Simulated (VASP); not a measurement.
Set up this calculation in VASP 6.6.1, as the native input.

```
Task                   : single point
Functional             : PBE
Potentials or basis    : VASP PAW PBE potentials, release 64 (Be, Al)
Cutoff                 : 600 eV
k mesh                 : 6 × 6 × 9
Occupations            : fermi-dirac, width 0.1 eV
Spin                   : no spin polarisation
Dipole correction      : no
Further INCAR settings : ALGO = Normal; EDIFF = 1e-06; NBANDS = 11
```

The structure of BeAl2 lies in POSCAR:

```
BeAl2
1.0
    4.4417128273      0.0000000000      0.0000000000
   -2.2208564137      3.8466361448      0.0000000000
    0.0000000000      0.0000000000      2.6065527248
Be Al
1 2
Direct
    0.0000000000      0.0000000000      0.0000000000
    0.3333333333      0.6666666667      0.5000000000
    0.6666666667      0.3333333333      0.5000000000
```

The input as run:

INCAR

```
PREC = Accurate
ENCUT = 600
EDIFF = 1E-6
ISMEAR = -1
SIGMA = 0.1
LREAL = F
LASPH = T
NELM = 120
ALGO = Normal
ISIF = 2
LWAVE = F
LCHARG = F
GGA = PE
NBANDS = 11
GGA_COMPAT = F
```

KPOINTS

```
Automatic mesh
0
Gamma
  6 6 9
```

Potentials or basis: VASP PAW PBE potentials, release 64 (Be, Al).

The run is started by

```sh
$ cat potpaw_PBE.64/Be/POTCAR potpaw_PBE.64/Al/POTCAR > POTCAR
$ mpirun -np 1 vasp_std > vasp.out
```

It gave:

```json
{"Pressure": "1.2 GPa", "Band gap on the k mesh": "zero (bands 4 and 5 overlap by 4.19 eV)"}
```

Run time: 9.4 s on 1 thread of Intel Xeon 8481C, on a shared host, peak memory 0.18 GiB.
